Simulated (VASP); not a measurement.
# Si in VASP: a series of runs

Si is run at these levels: PBE; tasks: single point.

All numbers are computed with VASP 6.6.1; they aren't measurements. Logs are shortened: lines on timing, memory, paths and dates and some standing lists are left out, and cuts for length are marked.

### 1 The cell of the first run

The cell holds a slab with vacuum, 17 atoms: a = 7.702 Å, b = 6.365 Å, c = 19.753 Å, α = 90.00°, β = 90.00°, γ = 90.00°.

### 2 Single point, PBE, collinear spin

INCAR reads:

```
SYSTEM = Si
ALGO     = Fast           ! electronic algorithm
DIPOL    = 0.5 0.5 0.324
EDIFF    = 1E-7           ! SCF threshold, eV
ENCUT    = 520            ! plane-wave cutoff, eV
GGA      = PE             ! functional
IDIPOL   = 3            
ISIF     = 2              ! what is computed and relaxed
ISMEAR   = 0              ! smearing method
ISPIN    = 2              ! spin polarisation
KPAR     = 4            
LASPH    = .TRUE.         ! aspherical terms in the spheres
LCHARG   = .FALSE.        ! write CHGCAR
LDIPOL   = .TRUE.       
LORBIT   = 11             ! projections on sites
LREAL    = Auto         
LWAVE    = .FALSE.        ! write WAVECAR
MAGMOM   = 0 0 0 0 0 0 0 0 0 0 0 0 0 0 0 0 2 ! initial moments
NBANDS   = 52             ! bands
NELM     = 150            ! most SCF steps
PREC     = Accurate       ! precision mode
SIGMA    = 0.05           ! smearing width, eV
```

KPOINTS reads:

```
k-points
0
G
  4 4 1
  0 0 0
```

POSCAR reads:

```
Si
1.0
    7.7021643869      0.0000000000      0.0000000000
    0.0000000000      6.3646811531      0.0000000000
    0.0000000000      0.0000000000     19.7525435111
Si
17
Direct
    0.0000000000      0.9370679262      0.2025055658
    0.5000000000      0.9370679262      0.2025055658
    0.0000000000      0.5629320738      0.2025055658
    0.5000000000      0.5629320738      0.2025055658
    0.2500000000      0.4370679262      0.2587875160
    0.7500000000      0.4370679262      0.2587875160
    0.2500000000      0.0629320738      0.2587875160
    0.7500000000      0.0629320738      0.2587875160
    0.2500000000      0.9333044689      0.3720589473
    0.7500000000      0.9333044689      0.3720589473
    0.2500000000      0.5666955311      0.3720589473
    0.7500000000      0.5666955311      0.3720589473
    0.0000000000      0.4259907554      0.4177964983
    0.5000000000      0.4259907554      0.4177964983
    0.0000000000      0.0740092446      0.4177964983
    0.5000000000      0.0740092446      0.4177964983
    0.1666666667      0.9259907554      0.5016464370
```

Potentials or basis: VASP PAW PBE potentials, release 64 (Si).

Command:

```bash
cat potpaw_PBE.64/Si/POTCAR > POTCAR
mpirun -np 4 vasp_std > vasp.out
```

OUTCAR:

```text
SYSTEM = Si
   EDIFF = 1E-7
   ENCUT = 520
   GGA = PE
   ISIF = 2
   ISMEAR = 0
   ISPIN = 2
   LASPH = .TRUE.
   LORBIT = 11
   LREAL = Auto
   NELM = 150
   PREC = Accurate

 ion  position               nearest neighbor table
   1  0.000  0.937  0.203-   7 2.36   8 2.36   3 2.38
   2  0.500  0.937  0.203-   7 2.36   8 2.36   4 2.38
   3  0.000  0.563  0.203-   5 2.36   6 2.36   1 2.38
   4  0.500  0.563  0.203-   5 2.36   6 2.36   2 2.38
   5  0.250  0.437  0.259-   3 2.36   4 2.36   7 2.38  11 2.38
   6  0.750  0.437  0.259-   3 2.36   4 2.36   8 2.38  12 2.38
   7  0.250  0.063  0.259-   1 2.36   2 2.36   5 2.38   9 2.38
   8  0.750  0.063  0.259-   1 2.36   2 2.36   6 2.38  10 2.38
   9  0.250  0.933  0.372-  15 2.31  16 2.31  11 2.33   7 2.38  17 2.64
  10  0.750  0.933  0.372-  15 2.31  16 2.31  12 2.33   8 2.38
  11  0.250  0.567  0.372-  13 2.31  14 2.31   9 2.33   5 2.38
  12  0.750  0.567  0.372-  13 2.31  14 2.31  10 2.33   6 2.38
  13  0.000  0.426  0.418-  15 2.24  12 2.31  11 2.31
  14  0.500  0.426  0.418-  16 2.24  12 2.31  11 2.31
  15  0.000  0.074  0.418-  13 2.24  17 2.30   9 2.31  10 2.31
  16  0.500  0.074  0.418-  14 2.24  10 2.31   9 2.31
  17  0.167  0.926  0.502-  15 2.30   9 2.64

  LATTYP: Found a simple orthorhombic cell.
 ALAT       =     6.3646811531
 B/A-ratio  =     1.2101414355
 C/A-ratio  =     3.1034615931

  Lattice vectors:

 A1 = (   0.0000000000,  -6.3646811531,   0.0000000000)
 A2 = (   7.7021643869,   0.0000000000,   0.0000000000)
 A3 = (   0.0000000000,   0.0000000000,  19.7525435111)

Analysis of symmetry for initial positions (statically):
=====================================================================
 Subroutine PRICEL returns:
 Original cell was already a primitive cell.

 Routine SETGRP: Setting up the symmetry group for a
 simple orthorhombic supercell.

 Subroutine GETGRP returns: Found  1 space group operations
 (whereof  1 operations were pure point group operations)
 out of a pool of  8 trial point group operations.

The static configuration has the point symmetry C_1 .

Analysis of symmetry for dynamics (positions and initial velocities):
=====================================================================
 Subroutine PRICEL returns:
 Original cell was already a primitive cell.

 Routine SETGRP: Setting up the symmetry group for a
 simple orthorhombic supercell.

 Subroutine GETGRP returns: Found  1 space group operations
 (whereof  1 operations were pure point group operations)
 out of a pool of  8 trial point group operations.

The dynamic configuration has the point symmetry C_1 .

Analysis of structural, dynamic, and magnetic symmetry:
=====================================================================
 Subroutine PRICEL returns:
 Original cell was already a primitive cell.

 Routine SETGRP: Setting up the symmetry group for a
 simple orthorhombic supercell.

 Subroutine GETGRP returns: Found  1 space group operations
 (whereof  1 operations were pure point group operations)
 out of a pool of  8 trial point group operations.

The overall configuration has the point symmetry C_1 .

 Subroutine INISYM returns: Found  1 space group operations
 (whereof  1 operations are pure point group operations),
 and found     1 'primitive' translations

----------------------------------------------------------------------------------------

                                     Primitive cell

  volume of cell :     968.3056

  direct lattice vectors                    reciprocal lattice vectors
     7.702164387  0.000000000  0.000000000     0.129833635  0.000000000  0.000000000
     0.000000000  6.364681153  0.000000000     0.000000000  0.157117061  0.000000000
     0.000000000  0.000000000 19.752543511     0.000000000  0.000000000  0.050626391

  length of vectors
     7.702164387  6.364681153 19.752543511     0.129833635  0.157117061  0.050626391

  position of ions in fractional coordinates (direct lattice)
     0.000000000  0.937067926  0.202505566
     0.500000000  0.937067926  0.202505566
     0.000000000  0.562932074  0.202505566
     0.500000000  0.562932074  0.202505566
     0.250000000  0.437067926  0.258787516
     0.750000000  0.437067926  0.258787516
[... 9 lines left out ...]
     0.500000000  0.074009245  0.417796498
     0.166666667  0.925990755  0.501646437
[... 72 lines left out ...]
   LNONCOLLINEAR =      F non collinear calculations
   LSORBIT =      F    spin-orbit coupling
   LASPH  =      T    aspherical Exc in radial PAW
   ENCUT  =  520.0 eV  38.22 Ry    6.18 a.u.  14.32 11.83 36.73*2*pi/ulx,y,z
   NELM   =    150;   NELMIN=  2; NELMDL= -5     # of ELM steps
   EDIFF  = 0.1E-06   stopping-criterion for ELM
   LREAL  =      T    real-space projection
   EDIFFG = 0.1E-05   stopping-criterion for IOM
   NSW    =      0    number of steps for IOM
   IBRION =     -1    ionic relax: 0-MD 1-quasi-New 2-CG
   NFREE  =      0    steps in history (QN), initial steepest desc. (CG)
   ISIF   =      2    stress and relaxation
   ISYM   =      2    0-nonsym 1-usesym 2-fastsym
   POTIM  = 0.5000    time-step for ionic-motion
   TEBEG  =    0.0;   TEEND  =   0.0 temperature during run
   PSTRESS=    0.0 pullay stress
   NELECT =      68.0000    total number of electrons
   NUPDOWN=      -1.0000    fix difference up-down
   EMIN   =  10.00;   EMAX   =-10.00  energy-range for DOS
   EFERMI =   0.00;   METHOD = LEGACY
   ISMEAR =     0;   SIGMA  =   0.05  broadening in eV -4-tet -1-fermi 0-gaus
   EFERMI_NEDOS =   21; number of points for ismear=-14 and -15
   IALGO  =     68    algorithm
   IMIX   =      4    mixing-type and parameters
     AMIX     =   0.40;   BMIX     =  1.00
     AMIX_MAG =   1.60;   BMIX_MAG =  1.00
  volume/ion in A,a.u.               =      56.96       384.38
  Fermi-wavevector in a.u.,A,eV,Ry     =   0.675420  1.276358  6.206864  0.456192
  Thomas-Fermi vector in A             =   1.752430
   LORBIT       =     11    0 simple, 1 ext, 2 COOP (PROOUT), +10 PAW based schemes
   GGA     = PE    functional components
   LHFCALC =     F    Hartree Fock is set to
   AEXX    =    0.0000 exact exchange contribution
   IVDW    =     0    specifies the selected vdW correction
   LEPSILON=     F    determine dielectric tensor
   LRPA    =     F    only Hartree local field effects (RPA)
 spin polarized calculation
 RMM-DIIS sequential band-by-band and
 Gauss-broadening in eV      SIGMA  =   0.05
  energy-cutoff  :      520.00
  volume of cell :      968.31
 maximum number of plane-waves:     26115
 NGX is ok and might be reduce to    60

 dipolmoment           0.000000      0.000000      0.145189 electrons x Angstroem

 number of electron      67.9999999 magnetization       0.0001526

 dipolmoment           0.000000      0.000000     -0.079914 electrons x Angstroem

 Free energy of the ion-electron system (eV)
  ---------------------------------------------------
  ext. energy  EPLUGINS =         0.00000000
  ---------------------------------------------------
  free energy    TOTEN  =       -82.72706893 eV

  energy without entropy =      -82.72267179  energy(sigma->0) =      -82.72487036

 E-fermi :  -0.8863     XC(G=0):  -4.1323

 val. band max:       -1.0003133629   @ k =   0.2500   0.5000   0.0000
 cond. band min:      -0.8818384355   @ k =   0.5000   0.0000   0.0000
 fundamental gap:      0.1184749274
 Fermi energy:        -0.8863373748

 spin component 1

 k-point     1 :       0.0000    0.0000    0.0000
  band No.  band energies     occupation
      1     -12.7823      1.00000
      2     -11.4533      1.00000
      3     -11.0179      1.00000
      4     -10.4972      1.00000
      5     -10.2055      1.00000
      6      -9.3571      1.00000
[... 479 lines left out ...]
     45       2.2734      0.00000
     46       2.3159      0.00000
 Fermi energy:        -0.8863373748

 spin component 2

 k-point     1 :       0.0000    0.0000    0.0000
  band No.  band energies     occupation
      1     -12.7823      1.00000
      2     -11.4533      1.00000
      3     -11.0179      1.00000
      4     -10.4972      1.00000
      5     -10.2055      1.00000
      6      -9.3571      1.00000
[... 479 lines left out ...]
     45       2.2735      0.00000
     46       2.3159      0.00000
 [bands above 46 left out]

------------------------ aborting loop because EDIFF is reached ----------------------------------------

 vacuum level on the upper side and lower side of the slab       (xc-potential included)        -0.202         0.081

  FORCE on cell =-STRESS in cart. coord.  units (eV):
  Direction    XX          YY          ZZ          XY          YZ          ZX
  --------------------------------------------------------------------------------------
  -------------------------------------------------------------------------------------
  Total        1.5526557     -1.3218715     -0.5147418     -1.3364517     -0.4738221      1.2591448
  in kB        2.5690543     -2.1871943     -0.8517017     -2.2113189     -0.7839953      2.0834055
  external PRESSURE =      -0.1566139 kB  Pullay stress =       0.0000000 kB

 VOLUME and BASIS-vectors are now :
 -----------------------------------------------------------------------------
  energy-cutoff  :      520.00
  volume of cell :      968.31
      direct lattice vectors                 reciprocal lattice vectors
     7.702164387  0.000000000  0.000000000     0.129833635  0.000000000  0.000000000
     0.000000000  6.364681153  0.000000000     0.000000000  0.157117061  0.000000000
     0.000000000  0.000000000 19.752543511     0.000000000  0.000000000  0.050626391

 POSITION                                       TOTAL-FORCE (eV/Angst)
 -----------------------------------------------------------------------------------
      0.00000      5.96414      4.00000         0.026372     -0.662807      0.531699
      3.85108      5.96414      4.00000        -0.113685     -0.557831      0.487413
      0.00000      3.58288      4.00000         0.005958      0.699414      0.663932
      3.85108      3.58288      4.00000        -0.035732      0.603726      0.626262
      1.92554      2.78180      5.11171         0.052840      0.077966     -0.782740
      5.77662      2.78180      5.11171         0.014411     -0.026313     -0.609860
[... 9 lines left out ...]
      3.85108      0.47105      8.25254        -0.465345     -0.059905      0.374519
      1.28369      5.89364      9.90879         0.577078     -0.551666     -0.003291
 -----------------------------------------------------------------------------------
    total drift:                                0.000099     -0.000198     -0.026699

  FREE ENERGIE OF THE ION-ELECTRON SYSTEM (eV)
  ---------------------------------------------------
  free  energy   TOTEN  =       -82.7270689297 eV

  energy  without entropy=      -82.7226717858  energy(sigma->0) =      -82.72487036

 vacuum level on the upper side and lower side of the slab         3.507         3.807

 total charge

# of ion       s       p       d       tot
------------------------------------------
    1        0.795   0.837   0.000   1.632
    2        0.793   0.838   0.000   1.631
    3        0.795   0.832   0.000   1.628
    4        0.796   0.832   0.000   1.628
    5        0.767   0.886   0.000   1.653
    6        0.764   0.887   0.000   1.650
[... 9 lines left out ...]
   16        0.775   0.897   0.000   1.672
   17        0.916   0.637   0.000   1.553
--------------------------------------------------
tot         13.303  14.898   0.000  28.200

 magnetization (x)

# of ion       s       p       d       tot
------------------------------------------
    1        0.000   0.000   0.000   0.000
    2       -0.000  -0.000   0.000  -0.000
    3       -0.000  -0.000   0.000  -0.000
    4        0.000   0.000   0.000   0.000
    5        0.000   0.000   0.000   0.000
    6        0.000  -0.000   0.000  -0.000
[... 9 lines left out ...]
   16        0.000  -0.000   0.000  -0.000
   17        0.000   0.000   0.000   0.000
--------------------------------------------------
tot          0.000   0.000   0.000   0.000
```

Run time: 38 min. Hardware: 4 MPI ranks of Oxide Virtual Turin-like, shared host; peak memory 1.6 GiB.

What came out:

```yaml
Free_energy: -82.7271 eV
Largest_force: 1.130 eV/Å
Band_gap_on_the_k_mesh: zero (filled and empty bands overlap)
Net_moment: 0.00 μB per cell
Valence_electrons_inside_the_program's_atomic_spheres: Si 1.63, 1.65, 1.70, 1.69, 1.68, 1.74, 1.67, 1.55 (each value once)
```

Forces in eV/Å, atoms in the order of the input:
```
Si   0.026 -0.663  0.532
Si  -0.114 -0.558  0.487
Si   0.006  0.699  0.664
Si  -0.036  0.604  0.626
Si   0.053  0.078 -0.783
Si   0.014 -0.026 -0.610
Si  -0.016 -0.081 -0.832
Si  -0.095 -0.059 -0.517
Si   0.508 -0.222 -0.507
Si  -0.059 -0.266 -0.291
Si  -0.134  0.000  0.051
Si   0.051 -0.081 -0.074
Si   0.213  1.072  0.287
Si  -0.030  0.190  0.081
Si  -0.500 -0.076  0.514
Si  -0.465 -0.060  0.375
Si   0.577 -0.552 -0.003
```

### 3 Single point, PBE, collinear spin

INCAR reads:

```
SYSTEM = Si
  ALGO = Fast
  DIPOL = 0.5 0.5 0.324
  EDIFF = 1E-7
  ENCUT = 520
  GGA = PE
  IDIPOL = 3
  ISIF = 2
  ISMEAR = 0
  ISPIN = 2
  KPAR = 4
  LASPH = .TRUE.
  LCHARG = .FALSE.
  LDIPOL = .TRUE.
  LORBIT = 11
  LREAL = Auto
  LWAVE = .FALSE.
  MAGMOM = 0 0 0 0 0 0 0 0 0 0 0 0 0 0 0 0 2
  NBANDS = 52
  NELM = 150
  PREC = Accurate
  SIGMA = 0.05
```

KPOINTS is that of step 2.

POSCAR: that of step 2 with these lines changed.

```diff
@@ -24,2 +24,2 @@
     0.5000000000      0.0740092446      0.4177964983
-    0.1666666667      0.9259907554      0.5016464370
+    0.1666666667      0.5926574220      0.4990721791
```

Potentials or basis: VASP PAW PBE potentials, release 64 (Si).

Command:

```bash
cat potpaw_PBE.64/Si/POTCAR > POTCAR
mpirun -np 4 vasp_std > vasp.out
```

It took 16 min on 4 MPI ranks of Oxide Virtual Turin-like, shared host; peak memory 1.6 GiB.

It converged, with:

```yaml
Free_energy: -82.7921 eV
Largest_force: 1.230 eV/Å
Band_gap_on_the_k_mesh: zero (filled and empty bands overlap)
Net_moment: 0.00 μB per cell
Valence_electrons_inside_the_program's_atomic_spheres: Si 1.63, 1.65, 1.68, 1.69, 1.70, 1.74, 1.67, 1.55 (each value once)
```

Forces on the atoms (eV/Å):
```
Si   0.015 -0.691  0.656
Si  -0.053 -0.609  0.645
Si   0.021  0.667  0.534
Si  -0.114  0.569  0.485
Si  -0.030  0.094 -0.840
Si  -0.090  0.067 -0.525
Si   0.052 -0.085 -0.833
Si   0.015  0.019 -0.620
Si  -0.133  0.004  0.061
Si   0.060  0.093 -0.097
Si   0.550  0.195 -0.616
Si  -0.054  0.249 -0.307
Si  -0.443  0.158  0.649
Si  -0.435  0.090  0.357
Si   0.226 -1.155  0.355
Si  -0.033 -0.198  0.101
Si   0.447  0.533 -0.007
```

Levels at points of the mesh, in eV from the Fermi level:
Spin up:
```tsv
k point	band 30	band 31	band 32	band 33	band 34	band 35	band 36	band 37	band 38	band 39
(0.00, 0.00, 0.00)	-0.96	-0.91	-0.56	-0.24	-0.22	0.06	0.25	0.63	1.06	1.31
(0.50, 0.00, 0.00)	-1.63	-1.08	-0.73	-0.44	-0.02	0.42	0.52	0.85	1.20	1.42
(0.00, 0.50, 0.00)	-1.19	-1.14	-0.96	-0.82	-0.18	0.02	0.25	0.50	0.85	0.91
(0.50, 0.50, 0.00)	-1.49	-0.97	-0.57	-0.50	-0.27	0.12	0.20	0.44	0.50	1.44
```
Spin down:
| k point | band 30 | band 31 | band 32 | band 33 | band 34 | band 35 | band 36 | band 37 | band 38 | band 39 |
| --- | --- | --- | --- | --- | --- | --- | --- | --- | --- | --- |
| (0.00, 0.00, 0.00) | -0.96 | -0.91 | -0.56 | -0.24 | -0.22 | 0.06 | 0.25 | 0.63 | 1.06 | 1.31 |
| (0.50, 0.00, 0.00) | -1.63 | -1.08 | -0.73 | -0.44 | -0.02 | 0.42 | 0.52 | 0.85 | 1.20 | 1.42 |
| (0.00, 0.50, 0.00) | -1.19 | -1.14 | -0.96 | -0.82 | -0.18 | 0.02 | 0.25 | 0.50 | 0.85 | 0.91 |
| (0.50, 0.50, 0.00) | -1.49 | -0.97 | -0.57 | -0.50 | -0.27 | 0.12 | 0.20 | 0.44 | 0.50 | 1.44 |

The gap in the log of VASP goes by the Fermi energy; the results here count the filled bands.